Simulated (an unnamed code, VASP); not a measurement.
**Two plane-wave programs on SiGe**

POSCAR

```
SiGe
1.0
    3.9252813566      0.0000000000      0.0000000000
    0.0000000000      3.9305886164      0.0000000000
    0.0000000000      0.0000000000      5.5368564597
Si Ge
2 2
Direct
    0.7500000000      0.0000000000      0.8799877310
    0.2500000000      0.0000000000      0.1200122690
    0.2500000000      0.5000000000      0.3693836838
    0.7500000000      0.5000000000      0.6306163162
```

File INCAR.step1:

```
ALGO = Normal
EDIFF = 1E-4
ENCUT = 520
GGA = PE
ISMEAR = 0
LASPH = T
LCHARG = F
LREAL = F
LWAVE = T
NBANDS = 26
NELM = 80
PREC = Accurate
SIGMA = 0.01
```

INCAR.step2

```
ALGO = Normal
EDIFF = 1E-6
ENCUT = 520
ISIF = 2
ISMEAR = 0
ISTART = 1
LASPH = T
LCHARG = F
LMIXTAU = T
LREAL = F
LWAVE = F
METAGGA = R2SCAN
NBANDS = 26
NELM = 80
PREC = Accurate
SIGMA = 0.01
```

The input KPOINTS:

```
k-points
0
Gamma
  6 6 4
```

Input for the unnamed code:

```yaml
crystal:
  lattice:
    - [3.9252813566, 0.0, 0.0]
    - [0.0, 3.9305886164, 0.0]
    - [0.0, 0.0, 5.5368564597]
  atoms:
    - { symbol: Si, position: [0.75, 0.0, 0.879987731] }
    - { symbol: Si, position: [0.25, 0.0, 0.120012269] }
    - { symbol: Ge, position: [0.25, 0.5, 0.3693836838] }
    - { symbol: Ge, position: [0.75, 0.5, 0.6306163162] }
kpoints:
  mp_grid: { grid: [6, 6, 4] }
hamiltonian:
  xc: r2scan
scf:
  occupations: { method: fixed }
  n_extra_bands: 5
output:
  forces: true
  stress: true
  eigenvalues: true
```

Alike in both runs: task single point; functional r2SCAN; k mesh 6 × 6 × 4; no spin polarisation.

|  | VASP | unnamed code |
| --- | --- | --- |
| version | VASP 6.6.1 | unnamed code |
| potentials or method | VASP PAW PBE potentials, release 64 (Si, Ge_d) | plane waves, PAW |
| plane-wave cutoff (eV) | 520 | 500 |
| occupations | gaussian, width 0.01 eV | fixed |
| valence electrons in the cell | 36 | 36 |

The unnamed code gave:

```
gap on the k mesh at the Fermi level (eV) : 0.61
pressure (GPa)                            : 0.0
rms of the force components (eV/Å)        : 0.000
```

Estimate VASP's values.

gap on the k mesh at the Fermi level (eV): 0.61; pressure (GPa): 0.0; rms of the force components (eV/Å): 0.009.

VASP's potentials were made for PBE, not for r2SCAN. Atom by atom the forces differ by 0.009 eV/Å (rms over components).

Time and hardware:

|  | unnamed code | VASP |
| --- | --- | --- |
| wall time | 2 s | not given |
| run on | 2 threads | 1 core |
| processor | AMD EPYC 9R45 (Zen 5) | Intel Xeon 6975P-C (Granite Rapids) |
| launch command | `dft run input.yaml --threads 2 --pin off --max-ram 2764MiB --backend cpu --events-out ev --progress --plain --runs-dir out` | `mpirun -np 1 vasp_std > vasp.out` |

Each run was timed once on a shared host, so it is rough. A run may also have computed things that aren't shown. The unnamed code was a development build. These times show the scale of the cost.
